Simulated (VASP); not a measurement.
Wanted: the native input for a VASP 6.6.1 run.

- Task: single point
- Functional: PBE
- Potentials or basis: VASP PAW PBE potentials, release 64 (Cl, Ru_pv)
- Cutoff: 400 eV
- k mesh: 3 × 3 × 3
- Occupations: fermi-dirac, width 0.05 eV
- Spin: no spin polarisation
- Dipole correction: no
- Further INCAR settings: ALGO = Normal; EDIFF = 1e-06; NBANDS = 37

The structure of RuCl6 lies in POSCAR:

```
RuCl6
1.0
    6.1134174900      0.0000002900      0.0000000000
   -3.0567089900      5.2943747000      0.0000000000
    0.0000000000      0.0000000000      5.6423080000
Cl Ru
6 1
Direct
    0.3050439795     -0.0021336020      0.2395909617
    0.3077480212      0.3048439149      0.7687836254
   -0.0011609264      0.3034364002      0.2375534976
    0.6959186544     -0.0013408952      0.7653708376
    0.6932460569      0.6915926821      0.2360796327
    0.0022509799      0.6930529491      0.7673840209
    0.0004766733     -0.0017737695      0.0024847988
```

The input as run:

INCAR

```
SYSTEM = RuCl6
PREC = Accurate
ENCUT = 400
EDIFF = 1E-6
ISMEAR = -1
SIGMA = 0.05
LREAL = .False.
LASPH = .True.
NELM = 120
ALGO = Normal
ISIF = 2
LWAVE = .False.
LCHARG = .False.
GGA = PE
NBANDS = 37
GGA_COMPAT = .False.
```

KPOINTS

```
regular mesh
0
Gamma
  3 3 3
  0 0 0
```

Potentials or basis: VASP PAW PBE potentials, release 64 (Cl, Ru_pv).

Command:

```sh
$ cat potpaw_PBE.64/Cl/POTCAR potpaw_PBE.64/Ru_pv/POTCAR > POTCAR
$ mpirun -np 1 vasp_std > vasp.out
```

Results of the run:

```yaml
Pressure: -0.7 GPa
Largest_force: 0.035 eV/Å
Band_gap_on_the_k_mesh: zero (bands 28 and 29 overlap by 0.09 eV)
```

Caveat: the k points lie up to 0.40 Å⁻¹ apart.

Run time: 63 s on 1 thread of Intel Xeon 8481C (shared host), peak memory 0.25 GiB.
